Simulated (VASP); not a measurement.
A run of VASP 6.6.1:

INCAR

```
ALGO     = Normal         # electronic algorithm
EDIFF    = 1E-6           # SCF threshold, eV
ENCUT    = 520            # plane-wave cutoff, eV
GGA      = PE             # functional
ISIF     = 2              # what is computed and relaxed
ISMEAR   = 0              # smearing method
LASPH    = True           # aspherical terms in the spheres
LCHARG   = False          # write CHGCAR
LREAL    = False          # projectors in reciprocal space
LWAVE    = False          # write WAVECAR
NBANDS   = 30             # bands
NELM     = 100            # most SCF steps
PREC     = Accurate       # precision mode
SIGMA    = 0.1            # smearing width, eV
```

Contents of KPOINTS:

```
k-points
0
Gamma
  15 15 15
```

Contents of POSCAR:

```
Cu3O2
1.0
    1.4625970674      0.8444308106      6.9179038482
   -1.4625970674      0.8444308106      6.9179038482
    0.0000000000     -1.6888616212      6.9179038482
Cu O
3 2
Direct
    0.0000000000      0.0000000000      0.0000000000
    0.2111318672      0.2111318672      0.2111318672
    0.7888681328      0.7888681328      0.7888681328
    0.3934398384      0.3934398384      0.3934398384
    0.6065601616      0.6065601616      0.6065601616
```

Potentials or basis: VASP PAW PBE potentials, release 64 (Cu, O).

Command:

```console
$ cat potpaw_PBE.64/Cu/POTCAR potpaw_PBE.64/O/POTCAR > POTCAR
$ mpirun -np 1 vasp_std > vasp.out
```

Hardware: 1 thread of Intel(R) Xeon(R) 6975P-C (Granite Rapids) (shared host).

Q: Estimate the wall time of this run.

A: It took 34 min on 1 thread of Intel(R) Xeon(R) 6975P-C (Granite Rapids), on a shared host, peak memory 0.69 GiB. Counts: scf iterations 17, k points 344.
